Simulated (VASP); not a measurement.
# Ni (I4/mmm) in VASP: relaxation of cell and atoms with PBE

Aim: the relaxation of cell and atoms of Ni with PBE.

Program: VASP 6.6.1. These are calculated values, not measurements. Logs are shortened: lines on timing, memory, paths and dates and some standing lists are left out, and cuts for length are marked.

## (1) The cell of the first run

The typed cell holds 1 atom: a = 2.490 Å, b = 2.490 Å, c = 2.490 Å, α = 119.98°, β = 119.98°, γ = 90.03°.

## (2) Relaxation of cell and atoms, PBE, collinear spin, ferromagnetic start

File INCAR:

```
SYSTEM = Ni
PREC = Accurate
ENCUT = 600
EDIFF = 1E-6
ISMEAR = 0
SIGMA = 0.1
LREAL = .FALSE.
LASPH = .TRUE.
NELM = 150
ALGO = Normal
ISIF = 3
LWAVE = .FALSE.
LCHARG = .FALSE.
ISPIN = 2
MAGMOM = 0.84
LORBIT = 11
LMAXMIX = 4
GGA = PE
IBRION = 2
NSW = 80
EDIFFG = -0.01
```

File KPOINTS:

```
Automatic mesh
0
G
  24 24 24
  0 0 0
```

File POSCAR:

```
Ni
1.0
   -1.2454052770      1.2454082016      1.7604199540
    1.2454052770     -1.2454082016      1.7604199540
    1.2454052770      1.2454082016     -1.7604199540
Ni
1
Direct
    0.5000000000      0.5000000000      0.0000000000
```

Potentials or basis: VASP PAW PBE potentials, release 64 (Ni).

Launch:

```console
cat potpaw_PBE.64/Ni/POTCAR > POTCAR
mpirun -np 1 vasp_std > vasp.out
```

OUTCAR:

```text
SYSTEM = Ni
   PREC = Accurate
   ENCUT = 600
   EDIFF = 1E-6
   ISMEAR = 0
   LREAL = .FALSE.
   LASPH = .TRUE.
   NELM = 150
   ISIF = 3
   ISPIN = 2
   LORBIT = 11
   GGA = PE
   IBRION = 2
   NSW = 80
   EDIFFG = -0.01

 ion  position               nearest neighbor table
   1  0.500  0.500  0.000-

  LATTYP: Found a body centered tetragonal cell.
 ALAT       =     2.4908105540
 C/A-ratio  =     1.4135317928

  Lattice vectors:

 A1 = (  -1.2454052770,   1.2454082016,   1.7604199540)
 A2 = (   1.2454052770,  -1.2454082016,   1.7604199540)
 A3 = (   1.2454052770,   1.2454082016,  -1.7604199540)

Analysis of symmetry for initial positions (statically):
=====================================================================
 Subroutine PRICEL returns:
 Original cell was already a primitive cell.

 Routine SETGRP: Setting up the symmetry group for a
 body centered tetragonal supercell.

 Subroutine GETGRP returns: Found 16 space group operations
 (whereof 16 operations were pure point group operations)
 out of a pool of 16 trial point group operations.

The static configuration has the point symmetry D_4h.

Analysis of symmetry for dynamics (positions and initial velocities):
=====================================================================
 Subroutine PRICEL returns:
 Original cell was already a primitive cell.

 Routine SETGRP: Setting up the symmetry group for a
 body centered tetragonal supercell.

 Subroutine GETGRP returns: Found 16 space group operations
 (whereof 16 operations were pure point group operations)
 out of a pool of 16 trial point group operations.

The dynamic configuration has the point symmetry D_4h.

Analysis of structural, dynamic, and magnetic symmetry:
=====================================================================
 Subroutine PRICEL returns:
 Original cell was already a primitive cell.

 Routine SETGRP: Setting up the symmetry group for a
 body centered tetragonal supercell.

 Subroutine GETGRP returns: Found 16 space group operations
 (whereof 16 operations were pure point group operations)
 out of a pool of 16 trial point group operations.

The overall configuration has the point symmetry D_4h.

 Subroutine INISYM returns: Found 16 space group operations
 (whereof 16 operations are pure point group operations),
 and found     1 'primitive' translations

----------------------------------------------------------------------------------------

                                     Primitive cell

  volume of cell :      10.9219

  direct lattice vectors                    reciprocal lattice vectors
    -1.245405277  1.245408202  1.760419954     0.000000000  0.401474793  0.284023138
     1.245405277 -1.245408202  1.760419954     0.401475736  0.000000000  0.284023138
     1.245405277  1.245408202 -1.760419954     0.401475736  0.401474793  0.000000000

  length of vectors
     2.490211699  2.490211699  2.490211699     0.491783644  0.491784414  0.567771764

  position of ions in fractional coordinates (direct lattice)
     0.500000000  0.500000000  0.000000000

  ion indices of the primitive-cell ions
   primitive index   ion index
                 1           1

----------------------------------------------------------------------------------------

 KPOINTS: Automatic mesh

Automatic generation of k-mesh.
 Grid dimensions read from file:
 generate k-points for:   24   24   24

 Generating k-lattice:

  Cartesian coordinates                     Fractional coordinates (reciprocal lattice)
     0.000000000  0.016728116  0.011834297     0.041666667 -0.000000000  0.000000000
     0.016728156  0.000000000  0.011834297     0.000000000  0.041666667  0.000000000
     0.016728156  0.016728116  0.000000000     0.000000000 -0.000000000  0.041666667

  Length of vectors
     0.020490985  0.020491017  0.023657157

  Shift w.r.t. Gamma in fractional coordinates (k-lattice)
     0.000000000  0.000000000  0.000000000

 Subroutine IBZKPT returns following result:
 ===========================================

 Found   1063 irreducible k-points:

 Following reciprocal coordinates:
            Coordinates               Weight
  0.000000  0.000000  0.000000      1.000000
  0.041667  0.000000  0.000000      8.000000
  0.083333  0.000000  0.000000      8.000000
  0.125000  0.000000  0.000000      8.000000
  0.166667  0.000000  0.000000      8.000000
  0.208333 -0.000000  0.000000      8.000000
[... 16 lines left out ...]
  0.416667  0.041667  0.000000     16.000000
  0.458333  0.041667  0.000000     16.000000
 [... further k-points ...]
   k-points           NKPTS =   1063   k-points in BZ     NKDIM =   1063   number of bands    NBANDS=      9
   number of dos      NEDOS =    301   number of ions     NIONS =      1
   total plane-waves  NPLWV =   8000
   dimension x,y,z NGX =    20 NGY =   20 NGZ =   20
   dimension x,y,z NGXF=    40 NGYF=   40 NGZF=   40
   ions per type =               1
   NGX,Y,Z   is equivalent  to a cutoff of  13.35, 13.35, 13.35 a.u.
   NGXF,Y,Z  is equivalent  to a cutoff of  26.70, 26.70, 26.70 a.u.
 SYSTEM =  Ni
   PREC   = accura    normal or accurate (medium, high low for compatibility)
   ISTART =      0    job   : 0-new  1-cont  2-samecut
   ICHARG =      2    charge: 1-file 2-atom 10-const
   ISPIN  =      2    spin polarized calculation?
   LNONCOLLINEAR =      F non collinear calculations
   LSORBIT =      F    spin-orbit coupling
   LASPH  =      T    aspherical Exc in radial PAW
   ENCUT  =  600.0 eV  44.10 Ry    6.64 a.u.   4.97  4.97  4.97*2*pi/ulx,y,z
   NELM   =    150;   NELMIN=  2; NELMDL= -5     # of ELM steps
   EDIFF  = 0.1E-05   stopping-criterion for ELM
   LREAL  =      F    real-space projection
   EDIFFG = -.1E-01   stopping-criterion for IOM
   NSW    =     80    number of steps for IOM
   IBRION =      2    ionic relax: 0-MD 1-quasi-New 2-CG
   NFREE  =      1    steps in history (QN), initial steepest desc. (CG)
   ISIF   =      3    stress and relaxation
   ISYM   =      2    0-nonsym 1-usesym 2-fastsym
   POTIM  = 0.5000    time-step for ionic-motion
   TEBEG  =    0.0;   TEEND  =   0.0 temperature during run
   PSTRESS=    0.0 pullay stress
   NELECT =      10.0000    total number of electrons
   NUPDOWN=      -1.0000    fix difference up-down
   EMIN   =  10.00;   EMAX   =-10.00  energy-range for DOS
   EFERMI =   0.00;   METHOD = LEGACY
   ISMEAR =     0;   SIGMA  =   0.10  broadening in eV -4-tet -1-fermi 0-gaus
   EFERMI_NEDOS =   21; number of points for ismear=-14 and -15
   IALGO  =     38    algorithm
   IMIX   =      4    mixing-type and parameters
     AMIX     =   0.40;   BMIX     =  1.00
     AMIX_MAG =   1.60;   BMIX_MAG =  1.00
  volume/ion in A,a.u.               =      10.92        73.70
  Fermi-wavevector in a.u.,A,eV,Ry     =   1.589676  3.004052 34.382869  2.527070
  Thomas-Fermi vector in A             =   2.688489
   LORBIT       =     11    0 simple, 1 ext, 2 COOP (PROOUT), +10 PAW based schemes
   GGA     = PE    functional components
   LHFCALC =     F    Hartree Fock is set to
   AEXX    =    0.0000 exact exchange contribution
   IVDW    =     0    specifies the selected vdW correction
   LEPSILON=     F    determine dielectric tensor
   LRPA    =     F    only Hartree local field effects (RPA)
 conjugate gradient relaxation of ions
 spin polarized calculation
 Gauss-broadening in eV      SIGMA  =   0.10
  energy-cutoff  :      600.00
  volume of cell :       10.92
 maximum number of plane-waves:       380
   NGX =  9   NGY =  9   NGZ =  9

--------------------------------------- Ionic step        1  -------------------------------------------

 number of electron      10.0000007 magnetization       0.6388592

 Free energy of the ion-electron system (eV)
  ---------------------------------------------------
  ext. energy  EPLUGINS =         0.00000000
  ---------------------------------------------------
  free energy    TOTEN  =        -5.47407729 eV

  energy without entropy =       -5.46538797  energy(sigma->0) =       -5.46973263

------------------------ aborting loop because EDIFF is reached ----------------------------------------

  FORCE on cell =-STRESS in cart. coord.  units (eV):
  Direction    XX          YY          ZZ          XY          YZ          ZX
  --------------------------------------------------------------------------------------
  -------------------------------------------------------------------------------------
  Total       -0.0493235     -0.0493237     -0.0455899      0.0000000      0.0000000      0.0000000
  in kB       -7.2354492     -7.2354832     -6.6877535      0.0000000      0.0000000      0.0000000
  external PRESSURE =      -7.0528953 kB  Pullay stress =       0.0000000 kB
[... 55 lines left out ...]
  energy  without entropy=       -5.4653910083  energy(sigma->0) =       -5.46972335

--------------------------------------- Ionic step        3  -------------------------------------------

 number of electron      10.0000007 magnetization       0.6385451

 Free energy of the ion-electron system (eV)
  ---------------------------------------------------
  ext. energy  EPLUGINS =         0.00000000
  ---------------------------------------------------
  free energy    TOTEN  =        -5.47414646 eV

  energy without entropy =       -5.46547420  energy(sigma->0) =       -5.46981033

 E-fermi :   9.3741     XC(G=0): -13.2525

 val. band max:        9.3734781418   @ k =  -0.4583   0.4167  -0.0000
 cond. band min:       9.3752469066   @ k =   0.3333   0.0833   0.0833
 fundamental gap:      0.0017687648
 Fermi energy:         9.3740844390

 spin component 1

 k-point     1 :       0.0000    0.0000    0.0000
  band No.  band energies     occupation
      1       0.3621      1.00000
      2       6.9257      1.00000
      3       6.9257      1.00000
      4       6.9281      1.00000
      5       8.1046      1.00000
      6       8.1072      1.00000
      7      33.0895      0.00000
      8      36.9433      0.00000
      9      36.9444      0.00000
[... 265 lines left out ...]
 k-point    24 :       0.4583    0.0417    0.0000
  band No.  band energies     occupation
      1       4.5581      1.00000
      2       6.9269      1.00000
      3       6.9769      1.00000
      4       8.3070      1.00000
      5       8.7240      1.00000
      6       9.4546      0.12740
      7      15.2397      0.00000
      8      31.2020      0.00000
      9      33.2467      0.00000

 [... further k-points ...]

 spin component 2

 k-point     1 :       0.0000    0.0000    0.0000
  band No.  band energies     occupation
      1       0.3279      1.00000
      2       7.6944      1.00000
      3       7.6944      1.00000
      4       7.6968      1.00000
      5       8.6998      1.00000
      6       8.7024      1.00000
      7      32.9246      0.00000
      8      36.9254      0.00000
      9      36.9282      0.00000
[... 304 lines left out ...]
  FREE ENERGIE OF THE ION-ELECTRON SYSTEM (eV)
  ---------------------------------------------------
  free  energy   TOTEN  =        -5.4741464616 eV

  energy  without entropy=       -5.4654741956  energy(sigma->0) =       -5.46981033

 reached required accuracy - stopping structural energy minimisation

 total charge

# of ion       s       p       d       tot
------------------------------------------
    1        0.498   0.497   8.314   9.309

 magnetization (x)

# of ion       s       p       d       tot
------------------------------------------
    1       -0.006  -0.025   0.682   0.650
```

It took 12 min on 1 thread of Oxide Virtual Turin-like, shared host; peak memory 0.29 GiB.

What came out:

```
Free energy                                           : -5.4741 eV
Relaxed volume                                        : 10.89 Å³/atom
Relaxed cell                                          : a = 2.487 Å, b = 2.487 Å, c = 2.487 Å, α = 119.99°, β = 119.99°, γ = 90.02°
Space group after relaxing (to 0.1 Å)                 : Fm-3m (No. 225)
Energy gained by relaxing                             : 0.1 meV/atom
Ionic steps                                           : 3
Pressure after relaxing                               : 0.0 GPa
Net moment                                            : 0.64 μB per cell
Site moments                                          : Ni +0.65 μB
Valence electrons inside the program's atomic spheres : Ni 9.31
```

Final structure:
```
CELL_PARAMETERS angstrom
-1.24398 1.24398 1.75856
1.24398 -1.24398 1.75856
1.24398 1.24398 -1.75856
ATOMIC_POSITIONS crystal
Ni 0.50000 0.50000 0.00000
```
